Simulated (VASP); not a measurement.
# Ge in VASP: notebook

Ge is run at these levels: PBE; tasks: single point.

Program: VASP 6.6.1. These are calculated values, not measurements. Logs are shortened: lines on timing, memory, paths and dates and some standing lists are left out, and cuts for length are marked.

### Step 1. The cell of the first run

The typed cell holds 2 atoms: a = 3.900 Å, b = 3.900 Å, c = 3.900 Å, α = 97.38°, β = 97.38°, γ = 138.01°.

### Step 2. Single point, PBE (one atom moved)

The input, INCAR:

```
PREC = Accurate
ENCUT = 520
EDIFF = 1E-7
ISMEAR = 0
SIGMA = 0.1
LREAL = F
LASPH = T
NELM = 60
ALGO = Normal
ISIF = 2
LWAVE = F
LCHARG = T
GGA = PE
LELF = T
LVHAR = T
NBANDS = 21
```

The input, KPOINTS:

```
regular mesh
0
Gamma
  14 14 14
```

The input, POSCAR:

```
Ge
1.0
   -2.5744897190      2.5744897190      1.3974126432
    2.5744897190     -2.5744897190      1.3974126432
    2.5744897190      2.5744897190     -1.3974126432
Ge
2
Direct
    0.2500000000      0.7500000000      0.5000000000
    0.5263714534      0.5304149731      0.0405206512
```

Potentials or basis: VASP PAW PBE potentials, release 64 (Ge_d).

Run with:

```
> cat potpaw_PBE.64/Ge_d/POTCAR > POTCAR
> mpirun -np 1 vasp_std > vasp.out
```

OUTCAR:

```text
PREC = Accurate
   ENCUT = 520
   EDIFF = 1E-7
   ISMEAR = 0
   LREAL = F
   LASPH = T
   NELM = 60
   ISIF = 2
   GGA = PE

 ion  position               nearest neighbor table
   1  0.250  0.750  0.500-   2 2.57   2 2.57   2 2.76   2 2.79
   2  0.526  0.530  0.041-   1 2.57   1 2.57   1 2.76   1 2.79

  LATTYP: Found a body centered tetragonal cell.
 ALAT       =     5.1489794380
 C/A-ratio  =     0.5427920853

  Lattice vectors:

 A1 = (  -2.5744897190,   2.5744897190,   1.3974126432)
 A2 = (   2.5744897190,  -2.5744897190,   1.3974126432)
 A3 = (   2.5744897190,   2.5744897190,  -1.3974126432)

Analysis of symmetry for initial positions (statically):
=====================================================================
 Subroutine PRICEL returns:
 Original cell was already a primitive cell.

 Routine SETGRP: Setting up the symmetry group for a
 body centered tetragonal supercell.

 Subroutine GETGRP returns: Found  2 space group operations
 (whereof  1 operations were pure point group operations)
 out of a pool of 16 trial point group operations.

The static configuration has the point symmetry C_1 .
 The point group associated with its full space group is S_2 .

Analysis of symmetry for dynamics (positions and initial velocities):
=====================================================================
 Subroutine PRICEL returns:
 Original cell was already a primitive cell.

 Routine SETGRP: Setting up the symmetry group for a
 body centered tetragonal supercell.

 Subroutine GETGRP returns: Found  2 space group operations
 (whereof  1 operations were pure point group operations)
 out of a pool of 16 trial point group operations.

The dynamic configuration has the point symmetry C_1 .
 The point group associated with its full space group is S_2 .

 Subroutine INISYM returns: Found  2 space group operations
 (whereof  1 operations are pure point group operations),
 and found     1 'primitive' translations

----------------------------------------------------------------------------------------

                                     Primitive cell

  volume of cell :      37.0482

  direct lattice vectors                    reciprocal lattice vectors
    -2.574489719  2.574489719  1.397412643     0.000000000  0.194213244  0.357804119
     2.574489719 -2.574489719  1.397412643     0.194213244  0.000000000  0.357804119
     2.574489719  2.574489719 -1.397412643     0.194213244  0.194213244  0.000000000

  length of vectors
     3.899840602  3.899840602  3.899840602     0.407114937  0.407114937  0.274659004

  position of ions in fractional coordinates (direct lattice)
     0.250000000  0.750000000  0.500000000
     0.526371453  0.530414973  0.040520651

  ion indices of the primitive-cell ions
   primitive index   ion index
                 1           1
                 2           2

----------------------------------------------------------------------------------------

 KPOINTS: regular mesh

Automatic generation of k-mesh.
 Grid dimensions read from file:
 generate k-points for:   14   14   14

 Generating k-lattice:

  Cartesian coordinates                     Fractional coordinates (reciprocal lattice)
     0.000000000  0.013872375  0.025557437     0.071428571  0.000000000  0.000000000
     0.013872375  0.000000000  0.025557437     0.000000000  0.071428571  0.000000000
     0.013872375  0.013872375  0.000000000     0.000000000  0.000000000  0.071428571

  Length of vectors
     0.029079638  0.029079638  0.019618500

  Shift w.r.t. Gamma in fractional coordinates (k-lattice)
     0.000000000  0.000000000  0.000000000

 Subroutine IBZKPT returns following result:
 ===========================================

 Found   1376 irreducible k-points:

 Following reciprocal coordinates:
            Coordinates               Weight
  0.000000  0.000000  0.000000      1.000000
  0.071429  0.000000  0.000000      2.000000
  0.071429  0.000000 -0.071429      2.000000
  0.000000  0.071429 -0.071429      2.000000
  0.000000  0.071429  0.000000      2.000000
  0.142857  0.000000  0.000000      2.000000
[... 16 lines left out ...]
  0.428571  0.000000 -0.428571      2.000000
  0.000000  0.428571 -0.428571      2.000000
 [... further k-points ...]
   k-points           NKPTS =   1376   k-points in BZ     NKDIM =   1376   number of bands    NBANDS=     21
   number of dos      NEDOS =    301   number of ions     NIONS =      2
   total plane-waves  NPLWV =  27000
   dimension x,y,z NGX =    30 NGY =   30 NGZ =   30
   dimension x,y,z NGXF=    60 NGYF=   60 NGZF=   60
   ions per type =               2
   NGX,Y,Z   is equivalent  to a cutoff of  12.79, 12.79, 12.79 a.u.
   NGXF,Y,Z  is equivalent  to a cutoff of  25.58, 25.58, 25.58 a.u.
 SYSTEM =  unknown system
   PREC   = accura    normal or accurate (medium, high low for compatibility)
   ISTART =      0    job   : 0-new  1-cont  2-samecut
   ICHARG =      2    charge: 1-file 2-atom 10-const
   ISPIN  =      1    spin polarized calculation?
   LNONCOLLINEAR =      F non collinear calculations
   LSORBIT =      F    spin-orbit coupling
   LASPH  =      T    aspherical Exc in radial PAW
   ENCUT  =  520.0 eV  38.22 Ry    6.18 a.u.   7.25  7.25  7.25*2*pi/ulx,y,z
   NELM   =     60;   NELMIN=  2; NELMDL= -5     # of ELM steps
   EDIFF  = 0.1E-06   stopping-criterion for ELM
   LREAL  =      F    real-space projection
   EDIFFG = 0.1E-05   stopping-criterion for IOM
   NSW    =      0    number of steps for IOM
   IBRION =     -1    ionic relax: 0-MD 1-quasi-New 2-CG
   NFREE  =      0    steps in history (QN), initial steepest desc. (CG)
   ISIF   =      2    stress and relaxation
   ISYM   =      2    0-nonsym 1-usesym 2-fastsym
   POTIM  = 0.5000    time-step for ionic-motion
   TEBEG  =    0.0;   TEEND  =   0.0 temperature during run
   PSTRESS=    0.0 pullay stress
   NELECT =      28.0000    total number of electrons
   NUPDOWN=      -1.0000    fix difference up-down
   EMIN   =  10.00;   EMAX   =-10.00  energy-range for DOS
   EFERMI =   0.00;   METHOD = LEGACY
   ISMEAR =     0;   SIGMA  =   0.10  broadening in eV -4-tet -1-fermi 0-gaus
   EFERMI_NEDOS =   21; number of points for ismear=-14 and -15
   IALGO  =     38    algorithm
   IMIX   =      4    mixing-type and parameters
     AMIX     =   0.40;   BMIX     =  1.00
     AMIX_MAG =   1.60;   BMIX_MAG =  1.00
  volume/ion in A,a.u.               =      18.52       125.01
  Fermi-wavevector in a.u.,A,eV,Ry     =   1.491209  2.817976 30.255333  2.223704
  Thomas-Fermi vector in A             =   2.603893
   LORBIT       =      0    0 simple, 1 ext, 2 COOP (PROOUT), +10 PAW based schemes
   GGA     = PE    functional components
   LHFCALC =     F    Hartree Fock is set to
   AEXX    =    0.0000 exact exchange contribution
   IVDW    =     0    specifies the selected vdW correction
   LEPSILON=     F    determine dielectric tensor
   LRPA    =     F    only Hartree local field effects (RPA)
 non-spin polarized calculation
 Gauss-broadening in eV      SIGMA  =   0.10
  energy-cutoff  :      520.00
  volume of cell :       37.05
 maximum number of plane-waves:      1015
 NGX is ok and might be reduce to    30

 number of electron      28.0000010 magnetization

 Free energy of the ion-electron system (eV)
  ---------------------------------------------------
  ext. energy  EPLUGINS =         0.00000000
  ---------------------------------------------------
  free energy    TOTEN  =        -8.51251532 eV

  energy without entropy =       -8.50802200  energy(sigma->0) =       -8.51026866

 E-fermi :   6.7846     XC(G=0): -11.3131

 val. band max:        6.7783816498   @ k =  -0.3571  -0.0000  -0.3571
 cond. band min:       6.7873965898   @ k =   0.1429   0.5000   0.2857
 fundamental gap:      0.0090149400
 Fermi energy:         6.7846457807

 k-point     1 :       0.0000    0.0000    0.0000
  band No.  band energies     occupation
      1     -17.9690      2.00000
      2     -17.9250      2.00000
      3     -17.8913      2.00000
      4     -17.8891      2.00000
      5     -17.7834      2.00000
      6     -17.7806      2.00000
[... 13 lines left out ...]
     20      18.3809      0.00000
     21      19.2556      0.00000

 k-point     2 :       0.0714    0.0000    0.0000
  band No.  band energies     occupation
      1     -17.9671      2.00000
      2     -17.9182      2.00000
      3     -17.8875      2.00000
      4     -17.8820      2.00000
      5     -17.7898      2.00000
      6     -17.7863      2.00000
[... 13 lines left out ...]
     20      18.3934      0.00000
     21      19.4432      0.00000

 k-point     3 :       0.0714    0.0000   -0.0714
  band No.  band energies     occupation
      1     -17.9671      2.00000
      2     -17.9182      2.00000
      3     -17.8876      2.00000
      4     -17.8820      2.00000
      5     -17.7907      2.00000
      6     -17.7856      2.00000
[... 13 lines left out ...]
     20      18.3791      0.00000
     21      19.4061      0.00000

 k-point     4 :       0.0000    0.0714   -0.0714
  band No.  band energies     occupation
      1     -17.9673      2.00000
      2     -17.9187      2.00000
      3     -17.8879      2.00000
      4     -17.8817      2.00000
      5     -17.7889      2.00000
      6     -17.7848      2.00000
[... 13 lines left out ...]
     20      18.4704      0.00000
     21      19.3386      0.00000

 k-point     5 :       0.0000    0.0714    0.0000
  band No.  band energies     occupation
      1     -17.9674      2.00000
      2     -17.9189      2.00000
      3     -17.8880      2.00000
      4     -17.8818      2.00000
      5     -17.7881      2.00000
      6     -17.7854      2.00000
[... 13 lines left out ...]
     20      18.4751      0.00000
     21      19.3327      0.00000
[... 382 lines left out ...]
     20      15.6349      0.00000
     21      18.7171      0.00000

 k-point    22 :       0.4286    0.0000   -0.0000
  band No.  band energies     occupation
      1     -17.9216      2.00000
      2     -17.8793      2.00000
      3     -17.8727      2.00000
      4     -17.8503      2.00000
      5     -17.8058      2.00000
      6     -17.8006      2.00000
[... 13 lines left out ...]
     20      17.2830      0.00000
     21      19.5035      0.00000

 k-point    23 :       0.4286    0.0000   -0.4286
  band No.  band energies     occupation
      1     -17.9248      2.00000
      2     -17.8833      2.00000
      3     -17.8763      2.00000
      4     -17.8473      2.00000
      5     -17.8035      2.00000
      6     -17.7999      2.00000
[... 13 lines left out ...]
     20      17.2429      0.00000
     21      19.5007      0.00000

 k-point    24 :       0.0000    0.4286   -0.4286
  band No.  band energies     occupation
      1     -17.9309      2.00000
      2     -17.8714      2.00000
      3     -17.8620      2.00000
      4     -17.8541      2.00000
      5     -17.8333      2.00000
      6     -17.8086      2.00000
[... 13 lines left out ...]
     20      17.5695      0.00000
     21      19.7409      0.00000

 [... further k-points ...]

------------------------ aborting loop because EDIFF is reached ----------------------------------------

  FORCE on cell =-STRESS in cart. coord.  units (eV):
  Direction    XX          YY          ZZ          XY          YZ          ZX
  --------------------------------------------------------------------------------------
  -------------------------------------------------------------------------------------
  Total        0.8438785      0.8058278      1.0168941     -0.0005522      0.1301230     -0.1703943
  in kB       36.4941727     34.8486419     43.9763638     -0.0238810      5.6272688     -7.3688307
  external PRESSURE =      38.4397261 kB  Pullay stress =       0.0000000 kB

 VOLUME and BASIS-vectors are now :
 -----------------------------------------------------------------------------
  energy-cutoff  :      520.00
  volume of cell :       37.05
      direct lattice vectors                 reciprocal lattice vectors
    -2.574489719  2.574489719  1.397412643     0.000000000  0.194213244  0.357804119
     2.574489719 -2.574489719  1.397412643     0.194213244  0.000000000  0.357804119
     2.574489719  2.574489719 -1.397412643     0.194213244  0.194213244  0.000000000

 POSITION                                       TOTAL-FORCE (eV/Angst)
 -----------------------------------------------------------------------------------
      2.57449      0.00000      0.69871         0.446295      0.398957     -0.005134
      0.11473      0.09391      1.42014        -0.446295     -0.398957      0.005134
 -----------------------------------------------------------------------------------
    total drift:                               -0.000064      0.000032     -0.000003

  FREE ENERGIE OF THE ION-ELECTRON SYSTEM (eV)
  ---------------------------------------------------
  free  energy   TOTEN  =        -8.5125153247 eV

  energy  without entropy=       -8.5080219977  energy(sigma->0) =       -8.51026866
```

Run time: 28 min. Hardware: 1 thread of Intel Xeon 8259CL, shared host; peak memory 0.86 GiB.

What came out:

| Quantity | Value |
| --- | --- |
| Free energy | -8.5125 eV |
| Pressure | 3.8 GPa |
| Largest force | 0.599 eV/Å |
| Band gap on the k mesh | zero (bands 14 and 15 overlap by 4.87 eV) |

Forces in eV/Å, atoms in the order of the input:
```
Ge   0.446  0.399 -0.005
Ge  -0.446 -0.399  0.005
```

Levels at points of the mesh, in eV from the Fermi level:
```csv
k point,band 11,band 12,band 13,band 14,band 15,band 16,band 17,band 18
"(0.00, 0.00, 0.00)",-13.33,-4.03,-2.38,-2.27,3.16,7.61,7.80,8.15
"(0.50, 0.00, 0.00)",-7.93,-6.66,-2.46,-2.03,-1.32,2.44,3.56,5.88
"(0.50, 0.00, 0.50)",-7.93,-6.64,-2.47,-2.03,-1.42,2.60,3.49,6.04
"(0.00, 0.50, 0.50)",-8.19,-6.21,-2.70,-2.05,-1.14,2.21,3.92,5.17
"(0.00, 0.50, 0.00)",-8.23,-6.10,-2.77,-2.04,-1.23,2.33,3.90,5.19
"(0.50, 0.50, 0.00)",-10.63,-10.53,0.48,0.59,2.08,2.11,7.48,7.53
"(0.00, 0.00, 0.50)",-11.07,-10.03,-0.02,1.26,1.71,2.15,7.52,7.55
"(0.50, 0.50, 0.50)",-8.96,-8.93,-5.84,-5.80,6.07,6.24,11.09,11.11
```

Caveat: the cell differs from its parent crystal (one atom moved); the cell stands under pressure.

(Continued in part 2 of 2.)
